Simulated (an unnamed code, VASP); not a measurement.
**Two plane-wave programs on Pd**

Contents of INCAR:

```
PREC = Accurate ; ENCUT = 520
EDIFF = 1E-6 ; ISMEAR = -1
SIGMA = 0.1 ; LREAL = False
LASPH = True ; NELM = 100
ALGO = Normal ; ISIF = 2
LWAVE = False ; LCHARG = False
NBANDS = 28
```

Contents of KPOINTS:

```
Automatic mesh
0
Gamma
  15 15 4
```

Contents of POSCAR:

```
Pd
1.0
    2.6351256189      0.0000000000      0.0000000000
   -1.3175628094      2.2820857281      0.0000000000
    0.0000000000      0.0000000000      8.6895512365
Pd
4
Direct
    1.0000000000      1.0000000000      0.0000000000
    1.0000000000      0.0000000000      0.5000000000
    0.3333333333      0.6666666667      0.2500000000
    0.6666666667      0.3333333333      0.7500000000
```

Input for the unnamed code:

```yaml
crystal:
  lattice:
    - [2.6351256189, 0.0, 0.0]
    - [-1.3175628094, 2.2820857281, 0.0]
    - [0.0, 0.0, 8.6895512365]
  atoms:
    - { symbol: Pd, position: [1.0, 1.0, 0.0] }
    - { symbol: Pd, position: [1.0, 0.0, 0.5] }
    - { symbol: Pd, position: [0.3333333333, 0.6666666667, 0.25] }
    - { symbol: Pd, position: [0.6666666667, 0.3333333333, 0.75] }
hamiltonian:
  xc: lda
  pseudopotentials:
    kind: paw
    paw:
      Pd: "pseudopotentials/Pd.paw"
basis:
  ecutwfc: 420
  fft_grid_basis: typed
kpoints:
  mp_grid: { grid: [15, 15, 4], shift: [0, 0, 0] }
magnetization:
  spin_polarized: false
scf:
  occupations: { method: fermi_dirac, width: 0.1 }
  lower_state_search: "off"
output:
  stress: true
  write_density: true
  write_potential: true
  elf: true
  volumetric_format: npy
```

Alike in both runs: task single point; functional LDA; k mesh 15 × 15 × 4; occupations fermi-dirac, width 0.1 eV; no spin polarisation.

|  | VASP | unnamed code |
| --- | --- | --- |
| version | VASP 6.6.1 | unnamed code |
| potentials or method | VASP PAW LDA potentials, release 64 (Pd), cutoff 520 eV | plane waves (420 eV) with PAW, scalar-relativistic |
| valence electrons in the cell | 40 | 72 |

|  | VASP | unnamed code | unnamed code less VASP |
| --- | --- | --- | --- |
| pressure (GPa) | 23.7 | 23.3 | -0.35 |
| traceless stress, the component that is largest in VASP (GPa) | -0.24 | -0.21 | +0.039 |

LDA's correlation is that of Perdew and Zunger in VASP and of Perdew and Wang (1992) in the unnamed code. VASP's potentials hold 40 valence electrons a cell and the unnamed code's 72, so a difference there can come from the potentials and not from the codes.

Run times:

|  | unnamed code | VASP |
| --- | --- | --- |
| wall time | 2.5 s | not given |
| run on | 2 threads | 1 core |
| processor | Intel Xeon 6975P-C (Granite Rapids) | Intel Xeon 6975P-C (Granite Rapids) |
| launch command | not recorded | `mpirun -np 1 vasp_std > vasp.out` |

Each time is that of a single run on a host shared with other jobs, which can slow it. A time includes anything else that the run computed. The unnamed code was a development build. These times show the scale of the cost.
